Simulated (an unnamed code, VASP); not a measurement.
# GaAs in VASP and in the unnamed code

POSCAR

```
GaAs
1.0
   -0.0223857699      2.8160639246      2.8160639246
    2.8160639246     -0.0223857699      2.8160639246
    2.8160639246      2.8160639246     -0.0223857699
Ga As
1 1
Direct
   -0.0005400229     -0.0005400229     -0.0005400229
    0.2505400229      0.2505400229      0.2505400229
```

INCAR.step1

```
SYSTEM = GaAs
PREC = Accurate ; ENCUT = 550
ISMEAR = 0 ; SIGMA = 0.01
LREAL = .False. ; LASPH = .True.
NELM = 120 ; NBANDS = 16
GGA = PE ; ALGO = Normal
EDIFF = 1E-5 ; LWAVE = .True.
LCHARG = .False. ; GGA_COMPAT = .False.
```

The input INCAR.step2:

```
SYSTEM = GaAs
PREC = Accurate ; ENCUT = 550
EDIFF = 1E-6 ; ISMEAR = 0
SIGMA = 0.01 ; LREAL = .False.
LASPH = .True. ; NELM = 120
ALGO = Normal ; ISIF = 2
LWAVE = .False. ; LCHARG = .True.
METAGGA = R2SCAN ; LMIXTAU = .True.
LELF = .True. ; LVHAR = .True.
NBANDS = 16 ; ISTART = 1
GGA_COMPAT = .False.
```

The input KPOINTS:

```
regular mesh
0
Gamma
  9 9 9
  0 0 0
```

Input for the unnamed code:

```yaml
crystal:
  lattice:
    - [-0.0223857699, 2.8160639246, 2.8160639246]
    - [2.8160639246, -0.0223857699, 2.8160639246]
    - [2.8160639246, 2.8160639246, -0.0223857699]
  atoms:
    - { symbol: Ga, position: [-0.0005400229, -0.0005400229, -0.0005400229] }
    - { symbol: As, position: [0.2505400229, 0.2505400229, 0.2505400229] }
basis:
  ecutwfc: 500
kpoints:
  mp_grid: { grid: [9, 9, 9] }
  band_path:
    path:
      - [0.0, 0.0, 0.0]
      - [0.0, 0.0, 0.0]
      - [0.0, 0.0, 0.0]
      - [0.0, 0.0, 0.0]
      - [0.0, 0.0, 0.0]
      - [0.0, 0.0, 0.0]
      - [0.0, 0.0, 0.0]
      - [0.0, 0.0, 0.0]
      - [0.0, 0.0, 0.0]
      - [0.0, 0.0, 0.0]
      - [0.0, 0.0, 0.0]
      - [0.0, 0.0, 0.0]
      - [0.0, 0.0, 0.0]
      - [0.0, 0.0, 0.0]
      - [0.0, 0.0, 0.0]
      - [0.0, 0.0, 0.0]
      - [0.0, 0.0, 0.0]
      - [0.0, 0.0, 0.0]
      - [0.0, 0.0, 0.0]
      - [0.0, 0.0, 0.0]
      - [0.0, 0.0, 0.0]
      - [0.0, 0.0, 0.0]
      - [0.0, 0.0, 0.0]
      - [0.0, 0.0, 0.0]
      - [0.0, 0.0, 0.0]
      - [0.0, 0.0, 0.0]
      - [0.3, 0.3, 0.0]
      - [0.3166666667, 0.3166666667, 0.0]
      - [0.3333333333, 0.3333333333, 0.0]
      - [0.35, 0.35, 0.0]
      - [0.3666666667, 0.3666666667, 0.0]
      - [0.3833333333, 0.3833333333, 0.0]
      - [0.4, 0.4, 0.0]
      - [0.4166666667, 0.4166666667, 0.0]
      - [0.4333333333, 0.4333333333, 0.0]
      - [0.45, 0.45, 0.0]
      - [0.4666666667, 0.4666666667, 0.0]
      - [0.4833333333, 0.4833333333, 0.0]
      - [0.5, 0.5, 0.0]
      - [0.0, 0.3, 0.3]
      - [0.0, 0.3166666667, 0.3166666667]
      - [0.0, 0.3333333333, 0.3333333333]
      - [0.0, 0.35, 0.35]
      - [0.0, 0.3666666667, 0.3666666667]
      - [0.0, 0.3833333333, 0.3833333333]
      - [0.0, 0.4, 0.4]
      - [0.0, 0.4166666667, 0.4166666667]
      - [0.0, 0.4333333333, 0.4333333333]
      - [0.0, 0.45, 0.45]
      - [0.0, 0.4666666667, 0.4666666667]
      - [0.0, 0.4833333333, 0.4833333333]
      - [0.0, 0.5, 0.5]
      - [0.5, 0.5, 0.5]
      - [0.5, 0.5, 0.5]
      - [0.5, 0.5, 0.5]
      - [0.5, 0.5, 0.5]
      - [0.5, 0.5, 0.5]
      - [0.5, 0.5, 0.5]
      - [0.5, 0.5, 0.5]
      - [0.5, 0.5, 0.5]
      - [0.5, 0.5, 0.5]
      - [0.5, 0.5, 0.5]
      - [0.5, 0.5, 0.5]
      - [0.5, 0.5, 0.5]
      - [0.5, 0.5, 0.5]
      - [0.0, 0.0, 0.5]
      - [0.0, 0.0, 0.5]
      - [0.0, 0.0, 0.5]
      - [0.0, 0.0, 0.5]
      - [0.0, 0.0, 0.5]
      - [0.0, 0.0, 0.5]
      - [0.0, 0.0, 0.5]
      - [0.0, 0.0, 0.5]
      - [0.0, 0.0, 0.5]
      - [0.0, 0.0, 0.5]
      - [0.0, 0.0, 0.5]
      - [0.0, 0.0, 0.5]
      - [0.0, 0.0, 0.5]
    npoints: 1
hamiltonian:
  xc: r2scan
scf:
  occupations: { method: fixed }
  n_extra_bands: 5
output:
  eigenvalues: true
```

Alike in both runs: task single point; functional r2SCAN; k mesh 9 × 9 × 9; no spin polarisation.

```csv
,VASP,unnamed code
version,VASP 6.6.1,unnamed code
potentials or method,"VASP PAW PBE potentials, release 64 (Ga_d, As), cutoff 550 eV","scalar-relativistic, plane waves, PAW"
occupations,"gaussian, width 0.01 eV",fixed
valence electrons in the cell,18,28
```

The unnamed code gave:

```
gap on the k mesh at the Fermi level (eV) : 0.95
least direct gap on the mesh (eV)         : 0.95
```

Which values does VASP return?

gap on the k mesh at the Fermi level (eV): 0.93; least direct gap on the mesh (eV): 0.93.

VASP's potentials were made for PBE, not for r2SCAN. VASP's potentials hold 18 valence electrons a cell and the unnamed code's 28, so a difference there can come from the potentials and not from the codes.

Cost of the runs:

|  | VASP | unnamed code |
| --- | --- | --- |
| wall time | not given | 9.1 s |
| run on | 1 core | 4 threads |
| processor | Intel Xeon 6975P-C (Granite Rapids) | Arm Neoverse N1 |
| launch command | `mpirun -np 1 vasp_std > vasp.out` | `dft run input.yaml --threads 4 --pin off --max-ram 8192MiB --backend cpu --events-out ev --progress --plain --runs-dir out` |

Each time is that of a single run on a host shared with other jobs, which can slow it. A time includes anything else that the run computed. The unnamed code was a development build. These times show the scale of the cost.
